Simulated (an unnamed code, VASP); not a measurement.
# TaN: VASP beside the unnamed code

```
Ta N
1.0
     3.19339    0.00000    0.00000
    -1.59669    2.76556    0.00000
     0.00000    0.00000    6.18287
Ta N
2 2
Direct
  0.33333 0.66667 0.03049
  0.66667 0.33333 0.53049
  0.33333 0.66667 0.35451
  0.66667 0.33333 0.85451
```

Alike in both runs: task single point; functional PBE; k mesh 18 × 18 × 8; occupations gaussian, width 0.15 eV; no spin polarisation.

|  | VASP | unnamed code |
| --- | --- | --- |
| version | VASP 6.6.1 | unnamed code |
| potentials or method | VASP PAW PBE potentials, release 64 (Ta_pv, N) | scalar-relativistic, plane waves, PAW |
| plane-wave cutoff (eV) | 520 | 520 |
| valence electrons in the cell | 32 | 36 |

|  | VASP | unnamed code | unnamed code less VASP |
| --- | --- | --- | --- |
| gap on the k mesh at the Fermi level (eV) | none | none | - |
| pressure (GPa) | -8.7 | -9.2 | -0.50 |
| traceless stress, the component that is largest in VASP (GPa) | -1.86 | -2.16 | -0.304 |
| rms of the force components (eV/Å) | 0.016 | 0.027 | +0.0107 |

Atom by atom the forces differ by 0.011 eV/Å (rms over components). A gap of «none» marks a metal or a gap that the smearing closes. VASP's potentials hold 32 valence electrons a cell and the unnamed code's 36, so a difference there can come from the potentials and not from the codes.

Spin-orbit coupling is off throughout.

Run times:

|  | VASP | unnamed code |
| --- | --- | --- |
| wall time | not given | 23 s |
| run on | 1 core | 2 threads |
| processor | Intel Xeon 6975P-C (Granite Rapids) | Arm Neoverse N1 |
| launch command | `mpirun -np 1 vasp_std > vasp.out` | `dft run input.yaml --threads 2 --pin off --max-ram 4096MiB --backend cpu --events-out ev --progress --plain --runs-dir out` |

Each run was timed once on a host shared with other jobs, which can slow it. A time includes anything else that the run computed. The unnamed code was a development build. These times show the scale of the cost.
